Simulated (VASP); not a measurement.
# TiO2 in VASP: single point with PBE+D3(BJ)

Aim: the single point of TiO2 with PBE+D3(BJ).

Program: VASP 6.6.1. These are calculated values, not measurements. Logs are shortened: lines on timing, memory, paths and dates and some standing lists are left out, and cuts for length are marked.

## Step 1: The cell of the first run

The cell holds a slab with vacuum, 24 atoms: a = 2.948 Å, b = 4.613 Å, c = 31.944 Å, α = 90.00°, β = 90.00°, γ = 90.00°.

## Step 2: Single point, PBE+D3(BJ)

INCAR

```
ALGO = Normal
DIPOL = 0.5 0.5 0.500
EDIFF = 1E-6
ENCUT = 520
GGA = PE
GGA_COMPAT = False
IDIPOL = 3
ISIF = 2
ISMEAR = 0
IVDW = 12
LASPH = True
LCHARG = False
LDIPOL = True
LREAL = False
LWAVE = False
NBANDS = 114
NELM = 120
NELMDL = -8
PREC = Accurate
SIGMA = 0.03
```

KPOINTS

```
k-points
0
Gamma
  7 4 1
```

POSCAR

```
TiO2
1.0
    2.9482662622      0.0000000000      0.0000000000
    0.0000000000      4.6129336075      0.0000000000
    0.0000000000      0.0000000000     31.9443117332
O Ti
16 8
Direct
    0.0000000000      0.3601127703      0.2164899714
    0.0000000000      0.7283757474      0.2722743029
    0.5000000000      0.2077969087      0.2910895240
    0.5000000000      0.8019511842      0.3463035363
    0.0000000000      0.3040863617      0.3634422326
    0.0000000000      0.6973630816      0.4194163521
    0.5000000000      0.1957781728      0.4357571004
    0.5000000000      0.8011926331      0.4918678578
    0.0000000000      0.3011926124      0.5081322011
    0.0000000000      0.6957770522      0.5642430062
    0.5000000000      0.1973606744      0.5805837471
    0.5000000000      0.8040844079      0.6365579769
    0.0000000000      0.3019486598      0.6536963039
    0.0000000000      0.7077915849      0.7089108581
    0.5000000000      0.2283683171      0.7277254223
    0.5000000000      0.8601091879      0.7835103276
    0.5000000000      0.4668589996      0.2475652628
    0.0000000000     -0.0239993513      0.3180349961
    0.5000000000      0.4794800419      0.3919598674
    0.0000000000     -0.0189777148      0.4633894127
    0.5000000000      0.4810225765      0.5366101425
    0.0000000000     -0.0205235983      0.6080398745
    0.5000000000      0.4759954255      0.6819648309
    0.0000000000     -0.0331457354      0.7524348925
```

Potentials or basis: VASP PAW PBE potentials, release 64 (O, Ti_sv).

Launch:

```console
cat potpaw_PBE.64/O/POTCAR potpaw_PBE.64/Ti_sv/POTCAR > POTCAR
mpirun -np 1 vasp_std > vasp.out
```

OUTCAR:

```text
EDIFF = 1E-6
   ENCUT = 520
   GGA = PE
   ISIF = 2
   ISMEAR = 0
   IVDW = 12
   LASPH = True
   LREAL = False
   NELM = 120
   NELMDL = -8
   PREC = Accurate
 IVDW          = 12

 ion  position               nearest neighbor table
   1  0.000  0.360  0.216-  17 1.84  17 1.84
   2  0.000  0.728  0.272-  18 1.86  17 2.06  17 2.06
   3  0.500  0.208  0.291-  17 1.83  18 2.01  18 2.01
   4  0.500  0.802  0.346-  18 1.91  18 1.91  19 2.08
   5  0.000  0.304  0.363-  19 1.91  19 1.91  18 2.10
   6  0.000  0.697  0.419-  20 1.92  19 1.99  19 1.99
   7  0.500  0.196  0.436-  19 1.92  20 1.98  20 1.98
   8  0.500  0.801  0.492-  20 1.92  20 1.92  21 2.06
   9  0.000  0.301  0.508-  21 1.92  21 1.92  20 2.06
  10  0.000  0.696  0.564-  22 1.92  21 1.98  21 1.98
  11  0.500  0.197  0.581-  21 1.92  22 1.99  22 1.99
  12  0.500  0.804  0.637-  22 1.91  22 1.91  23 2.10
  13  0.000  0.302  0.654-  23 1.91  23 1.91  22 2.08
  14  0.000  0.708  0.709-  24 1.83  23 2.01  23 2.01
  15  0.500  0.228  0.728-  23 1.86  24 2.06  24 2.06
  16  0.500  0.860  0.784-  24 1.84  24 1.84
  17  0.500  0.467  0.248-   3 1.83   1 1.84   1 1.84   2 2.06   2 2.06
  18  0.000  0.976  0.318-   2 1.86   4 1.91   4 1.91   3 2.01   3 2.01   5 2.10
  19  0.500  0.479  0.392-   5 1.91   5 1.91   7 1.92   6 1.99   6 1.99   4 2.08
  20  0.000  0.981  0.463-   6 1.92   8 1.92   8 1.92   7 1.98   7 1.98   9 2.06
  21  0.500  0.481  0.537-  11 1.92   9 1.92   9 1.92  10 1.98  10 1.98   8 2.06
  22  0.000  0.979  0.608-  12 1.91  12 1.91  10 1.92  11 1.99  11 1.99  13 2.08
  23  0.500  0.476  0.682-  15 1.86  13 1.91  13 1.91  14 2.01  14 2.01  12 2.10
  24  0.000  0.967  0.752-  14 1.83  16 1.84  16 1.84  15 2.06  15 2.06

  LATTYP: Found a simple orthorhombic cell.
 ALAT       =     2.9482662622
 B/A-ratio  =     1.5646258503
 C/A-ratio  =    10.8349480312

  Lattice vectors:

 A1 = (   2.9482662622,   0.0000000000,   0.0000000000)
 A2 = (   0.0000000000,   4.6129336075,   0.0000000000)
 A3 = (   0.0000000000,   0.0000000000,  31.9443117332)

Analysis of symmetry for initial positions (statically):
=====================================================================
 Subroutine PRICEL returns:
 Original cell was already a primitive cell.

 Routine SETGRP: Setting up the symmetry group for a
 simple orthorhombic supercell.

 Subroutine GETGRP returns: Found  2 space group operations
 (whereof  2 operations were pure point group operations)
 out of a pool of  8 trial point group operations.

The static configuration has the point symmetry C_1h.

Analysis of symmetry for dynamics (positions and initial velocities):
=====================================================================
 Subroutine PRICEL returns:
 Original cell was already a primitive cell.

 Routine SETGRP: Setting up the symmetry group for a
 simple orthorhombic supercell.

 Subroutine GETGRP returns: Found  2 space group operations
 (whereof  2 operations were pure point group operations)
 out of a pool of  8 trial point group operations.

The dynamic configuration has the point symmetry C_1h.

 Subroutine INISYM returns: Found  2 space group operations
 (whereof  2 operations are pure point group operations),
 and found     1 'primitive' translations

----------------------------------------------------------------------------------------

                                     Primitive cell

  volume of cell :     434.4476

  direct lattice vectors                    reciprocal lattice vectors
     2.948266262  0.000000000  0.000000000     0.339182391  0.000000000  0.000000000
     0.000000000  4.612933607  0.000000000     0.000000000  0.216781789  0.000000000
     0.000000000  0.000000000 31.944311733     0.000000000  0.000000000  0.031304478

  length of vectors
     2.948266262  4.612933607 31.944311733     0.339182391  0.216781789  0.031304478

  position of ions in fractional coordinates (direct lattice)
     0.000000000  0.360112770  0.216489971
     0.000000000  0.728375747  0.272274303
     0.500000000  0.207796909  0.291089524
     0.500000000  0.801951184  0.346303536
     0.000000000  0.304086362  0.363442233
     0.000000000  0.697363082  0.419416352
[... 16 lines left out ...]
     0.500000000  0.475995426  0.681964831
     0.000000000  0.966854265  0.752434892

  ion indices of the primitive-cell ions
   primitive index   ion index
                 1           1
                 2           2
                 3           3
                 4           4
                 5           5
                 6           6
[... 16 lines left out ...]
                23          23
                24          24

----------------------------------------------------------------------------------------

 KPOINTS: k-points

Automatic generation of k-mesh.
 Grid dimensions read from file:
 generate k-points for:    7    4    1

 Generating k-lattice:

  Cartesian coordinates                     Fractional coordinates (reciprocal lattice)
     0.048454627  0.000000000  0.000000000     0.142857143  0.000000000  0.000000000
     0.000000000  0.054195447  0.000000000     0.000000000  0.250000000  0.000000000
     0.000000000  0.000000000  0.031304478     0.000000000  0.000000000  1.000000000

  Length of vectors
     0.048454627  0.054195447  0.031304478

  Shift w.r.t. Gamma in fractional coordinates (k-lattice)
     0.000000000  0.000000000  0.000000000

 Subroutine IBZKPT returns following result:
 ===========================================

 Found     12 irreducible k-points:

 Following reciprocal coordinates:
            Coordinates               Weight
  0.000000  0.000000  0.000000      1.000000
  0.142857  0.000000  0.000000      2.000000
  0.285714  0.000000  0.000000      2.000000
  0.428571  0.000000  0.000000      2.000000
  0.000000  0.250000  0.000000      2.000000
  0.142857  0.250000  0.000000      4.000000
  0.285714  0.250000  0.000000      4.000000
  0.428571  0.250000  0.000000      4.000000
  0.000000  0.500000  0.000000      1.000000
  0.142857  0.500000  0.000000      2.000000
  0.285714  0.500000  0.000000      2.000000
  0.428571  0.500000  0.000000      2.000000
   k-points           NKPTS =     12   k-points in BZ     NKDIM =     12   number of bands    NBANDS=    114
   number of dos      NEDOS =    301   number of ions     NIONS =     24
   total plane-waves  NPLWV = 207360
   dimension x,y,z NGX =    24 NGY =   36 NGZ =  240
   dimension x,y,z NGXF=    48 NGYF=   72 NGZF=  480
   ions per type =              16   8
   NGX,Y,Z   is equivalent  to a cutoff of  13.53, 12.97, 12.49 a.u.
   NGXF,Y,Z  is equivalent  to a cutoff of  27.07, 25.95, 24.98 a.u.
 SYSTEM =  unknown system
   PREC   = accura    normal or accurate (medium, high low for compatibility)
   ISTART =      0    job   : 0-new  1-cont  2-samecut
   ICHARG =      2    charge: 1-file 2-atom 10-const
   ISPIN  =      1    spin polarized calculation?
   LNONCOLLINEAR =      F non collinear calculations
   LSORBIT =      F    spin-orbit coupling
   LASPH  =      T    aspherical Exc in radial PAW
   ENCUT  =  520.0 eV  38.22 Ry    6.18 a.u.   5.48  8.58 59.40*2*pi/ulx,y,z
   NELM   =    120;   NELMIN=  2; NELMDL= -8     # of ELM steps
   EDIFF  = 0.1E-05   stopping-criterion for ELM
   LREAL  =      F    real-space projection
   EDIFFG = 0.1E-04   stopping-criterion for IOM
   NSW    =      0    number of steps for IOM
   IBRION =     -1    ionic relax: 0-MD 1-quasi-New 2-CG
   NFREE  =      0    steps in history (QN), initial steepest desc. (CG)
   ISIF   =      2    stress and relaxation
   ISYM   =      2    0-nonsym 1-usesym 2-fastsym
   POTIM  = 0.5000    time-step for ionic-motion
   TEBEG  =    0.0;   TEEND  =   0.0 temperature during run
   PSTRESS=    0.0 pullay stress
   NELECT =     192.0000    total number of electrons
   NUPDOWN=      -1.0000    fix difference up-down
   EMIN   =  10.00;   EMAX   =-10.00  energy-range for DOS
   EFERMI =   0.00;   METHOD = LEGACY
   ISMEAR =     0;   SIGMA  =   0.03  broadening in eV -4-tet -1-fermi 0-gaus
   EFERMI_NEDOS =   21; number of points for ismear=-14 and -15
   IALGO  =     38    algorithm
   IMIX   =      4    mixing-type and parameters
     AMIX     =   0.40;   BMIX     =  1.00
     AMIX_MAG =   1.60;   BMIX_MAG =  1.00
  volume/ion in A,a.u.               =      18.10       122.16
  Fermi-wavevector in a.u.,A,eV,Ry     =   1.246989  2.356468 21.156822  1.554983
  Thomas-Fermi vector in A             =   2.381142
   LORBIT       =      0    0 simple, 1 ext, 2 COOP (PROOUT), +10 PAW based schemes
   GGA     = PE    functional components
   LHFCALC =     F    Hartree Fock is set to
   AEXX    =    0.0000 exact exchange contribution
   IVDW    =    12    specifies the selected vdW correction
   LEPSILON=     F    determine dielectric tensor
   LRPA    =     F    only Hartree local field effects (RPA)
 non-spin polarized calculation
 Gauss-broadening in eV      SIGMA  =   0.03
  energy-cutoff  :      520.00
  volume of cell :      434.45
 maximum number of plane-waves:     11761
 NGX is ok and might be reduce to    24
   NGX = 11   NGY = 17   NGZ =119

 dipolmoment           0.000000      0.000000     -0.000018 electrons x Angstroem

 number of electron     191.9999961 magnetization

 dipolmoment           0.000000      0.000000      0.000033 electrons x Angstroem

 Free energy of the ion-electron system (eV)
  ---------------------------------------------------
  ext. energy  EPLUGINS =         0.00000000
  ---------------------------------------------------
  free energy    TOTEN  =      -213.60930831 eV

  energy without entropy =     -213.60930831  energy(sigma->0) =     -213.60930831

 E-fermi :  -0.1626     XC(G=0):  -7.0397

 val. band max:       -0.4399198306   @ k =   0.0000   0.0000   0.0000
 cond. band min:       1.6286312857   @ k =   0.0000   0.0000   0.0000
 fundamental gap:      2.0685511163
 Fermi energy:        -0.1626496499

 k-point     1 :       0.0000    0.0000    0.0000
  band No.  band energies     occupation
      1     -57.2705      2.00000
      2     -57.2633      2.00000
      3     -57.2377      2.00000
      4     -57.2373      2.00000
      5     -57.2133      2.00000
      6     -57.2129      2.00000
[... 100 lines left out ...]
    107       2.4369      0.00000
    108       2.4525      0.00000

 k-point     2 :       0.1429    0.0000    0.0000
  band No.  band energies     occupation
      1     -57.2622      2.00000
      2     -57.2557      2.00000
      3     -57.2299      2.00000
      4     -57.2295      2.00000
      5     -57.2055      2.00000
      6     -57.2052      2.00000
[... 1102 lines left out ...]
 k-point    12 :       0.4286    0.5000    0.0000
  band No.  band energies     occupation
      1     -57.2266      2.00000
      2     -57.2265      2.00000
      3     -57.1981      2.00000
      4     -57.1978      2.00000
      5     -57.1739      2.00000
      6     -57.1736      2.00000
[... 100 lines left out ...]
    107       2.8446      0.00000
    108       2.8447      0.00000
 [bands above 108 left out]

------------------------ aborting loop because EDIFF is reached ----------------------------------------

 vacuum level on the upper side and lower side of the slab       (xc-potential included)        -0.173        -0.173

 Edisp (eV)   -5.17742

 E8    (eV) :    -2.0892

  FORCE on cell =-STRESS in cart. coord.  units (eV):
  Direction    XX          YY          ZZ          XY          YZ          ZX
  --------------------------------------------------------------------------------------
  -------------------------------------------------------------------------------------
  Total       0.69079     3.26828     0.93143     0.00000     0.00079     0.00000
  in kB       2.54754    12.05294     3.43497     0.00000     0.00290     0.00000
  external pressure =        6.01 kB  Pullay stress =        0.00 kB

 VOLUME and BASIS-vectors are now :
 -----------------------------------------------------------------------------
  energy-cutoff  :      520.00
  volume of cell :      434.45
      direct lattice vectors                 reciprocal lattice vectors
     2.948266262  0.000000000  0.000000000     0.339182391  0.000000000  0.000000000
     0.000000000  4.612933607  0.000000000     0.000000000  0.216781789  0.000000000
     0.000000000  0.000000000 31.944311733     0.000000000  0.000000000  0.031304478

 POSITION                                       TOTAL-FORCE (eV/Angst)
 -----------------------------------------------------------------------------------
      0.00000      1.66118      6.91562         0.000000     -0.048433     -0.080988
      0.00000      3.35995      8.69762         0.000000     -0.019863     -0.037849
      1.47413      0.95855      9.29865         0.000000     -0.019265      0.028554
      1.47413      3.69935     11.06243         0.000000     -0.042363      0.044314
      0.00000      1.40273     11.60991         0.000000     -0.035894     -0.040561
      0.00000      3.21689     13.39797         0.000000      0.001669      0.005841
[... 16 lines left out ...]
      1.47413      2.19574     21.78490         0.000000      0.046640     -0.015917
      0.00000      4.46003     24.03601         0.000000      0.082274     -0.000037
 -----------------------------------------------------------------------------------
    total drift:                                0.000000      0.001895     -0.000003

  FREE ENERGIE OF THE ION-ELECTRON SYSTEM (eV)
  ---------------------------------------------------
  free  energy   TOTEN  =      -218.7867298231 eV

  energy  without entropy=     -218.7867298231  energy(sigma->0) =     -218.78672982

 vacuum level on the upper side and lower side of the slab         6.988         6.988
```

It took 43 min on 1 thread of Intel Xeon 8259CL, shared host; peak memory 0.7 GiB.

What came out:

```yaml
Free_energy: -218.7867 eV
Largest_force: 0.094 eV/Å
Band_gap_on_the_k_mesh: 2.07 eV
Dispersion_energy_per_atom: -0.216 eV
```

Forces in eV/Å, atoms in the order of the input:
```
O    0.000 -0.048 -0.081
O    0.000 -0.020 -0.038
O    0.000 -0.019  0.029
O    0.000 -0.042  0.044
O    0.000 -0.036 -0.041
O    0.000  0.002  0.006
O    0.000 -0.003  0.002
O    0.000 -0.025  0.036
O    0.000 -0.026 -0.036
O    0.000 -0.003 -0.002
O    0.000  0.002 -0.006
O    0.000 -0.036  0.040
O    0.000 -0.042 -0.044
O    0.000 -0.019 -0.029
O    0.000 -0.020  0.038
O    0.000 -0.048  0.081
Ti   0.000  0.082  0.000
Ti   0.000  0.047  0.016
Ti   0.000  0.041 -0.004
Ti   0.000  0.023 -0.006
Ti   0.000  0.022  0.006
Ti   0.000  0.041  0.005
Ti   0.000  0.047 -0.016
Ti   0.000  0.082  0.000
```
